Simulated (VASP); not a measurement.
Zn2O, 3 atoms in the cell. It takes space group P6/mmm (No. 191, hexagonal). Conventional cell: a = 3.613 Å, b = 3.613 Å, c = 3.416 Å, α = 90.00°, β = 90.00°, γ = 120.00°. Zn (site symmetry -6m2) has 3 Zn at 2.09 Å and 6 O at 2.70 Å within 2.8 Å. O (site symmetry 6/mmm) has 12 Zn at 2.70 Å and 8 O at 3.42 to 3.61 Å within 3.7 Å. The cell was generated, and may not be a known phase.

| Item | Value |
| --- | --- |
| Program | VASP 6.6.1 |
| Task | relaxation of cell and atoms |
| Functional | PBE |
| Potentials or basis | VASP PAW PBE potentials, release 64 (Zn, O) |
| Cutoff | 600 eV |
| k mesh | 6 × 6 × 6 |
| Occupations | gaussian, width 0.2 eV |
| Spin | no spin polarisation |
| Dipole correction | no |
| Further INCAR settings | ALGO = Normal; EDIFF = 1e-07; IBRION = 2; EDIFFG = -0.08; NSW = 36; ISIF = 3 |

Potentials or basis: VASP PAW PBE potentials, release 64 (Zn, O).

Command:

```console
$ cat potpaw_PBE.64/Zn/POTCAR potpaw_PBE.64/O/POTCAR > POTCAR
$ mpirun -np 1 vasp_std > vasp.out
```

Hardware: 1 thread of Intel Xeon 8481C, with other jobs on the host.

**Question.** How long does it take, and how much memory?

**Answer.** Wall time 2.5 min on 1 thread of Intel Xeon 8481C (shared host), peak memory 0.18 GiB. Counts: scf iterations 78, k points 28, ion steps 7.
